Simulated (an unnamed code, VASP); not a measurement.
**AgCl: VASP beside the unnamed code**

INCAR

```
SYSTEM = AgCl
PREC = Accurate
ENCUT = 600
EDIFF = 1E-7
ISMEAR = 0
SIGMA = 0.02
LREAL = .FALSE.
LASPH = .TRUE.
NELM = 100
ALGO = Normal
ISIF = 3
LWAVE = .FALSE.
LCHARG = .FALSE.
GGA = PS
IBRION = 2
NSW = 100
EDIFFG = -0.005
```

The input KPOINTS:

```
Automatic mesh
0
G
  10 10 10
  0 0 0
```

File POSCAR:

```
AgCl
1.0
    3.4339730000      0.0000000000      0.0000000000
    0.0000000000      3.4339730000      0.0000000000
    0.0000000000      0.0000000000      3.4339730000
Ag Cl
1 1
Direct
    0.0000000000      0.0000000000      0.0000000000
    0.5000000000      0.5000000000      0.5000000000
```

Input for the unnamed code:

```yaml
crystal:
  lattice:
    - [3.433973, 0.0, 0.0]
    - [0.0, 3.433973, 0.0]
    - [0.0, 0.0, 3.433973]
  atoms:
    - { symbol: Ag, position: [0.0, 0.0, 0.0] }
    - { symbol: Cl, position: [0.5, 0.5, 0.5] }
basis:
  ecutwfc: 420
kpoints:
  mp_grid: { grid: [10, 10, 10] }
hamiltonian:
  xc: pbesol
scf:
  occupations: { method: gaussian, width: 0.02 }
output:
  forces: true
  stress: true
  eigenvalues: true
  write_density: true
  write_potential: true
  elf: true
  volumetric_format: npy
relax:
  adjacent_minimum: "off"
  f_tol: 0.005
  max_steps: 80
  cell: { stress_tol: 0.05 }
```

Alike in both runs: task relaxation of cell and atoms; functional PBEsol; k mesh 10 × 10 × 10; occupations gaussian, width 0.02 eV; no spin polarisation.

|  | VASP | unnamed code |
| --- | --- | --- |
| version | VASP 6.6.1 | unnamed code |
| potentials or method | VASP PAW PBE potentials, release 64 (Ag, Cl), cutoff 600 eV | scalar-relativistic, plane waves, PAW |
| valence electrons in the cell | 18 | 26 |

```csv
,VASP,unnamed code,unnamed code less VASP
"gap on the k mesh at the Fermi level, each at its own relaxed structure (eV)",0.45,0.45,-0.002
relaxed volume (Å³/atom),18.47,18.48,+0.011
relaxed cell length with the largest relative difference (Å),3.330,3.331,+0.0007
```

VASP's potentials were made for PBE, not for PBEsol. VASP's potentials hold 18 valence electrons a cell and the unnamed code's 26, so a difference there can come from the potentials and not from the codes.

How long it took:

- unnamed code: 1.8 s of wall time on 2 threads of an AMD EPYC 9R45 (Zen 5), started by `dft run input.yaml --threads 2 --pin off --max-ram 5120MiB --backend cpu --events-out ev --progress --plain --runs-dir out`.

Each run was timed once on a shared host, so it is rough. The unnamed code's time covers its whole relaxation, of 5 steps. The unnamed code was a development build.
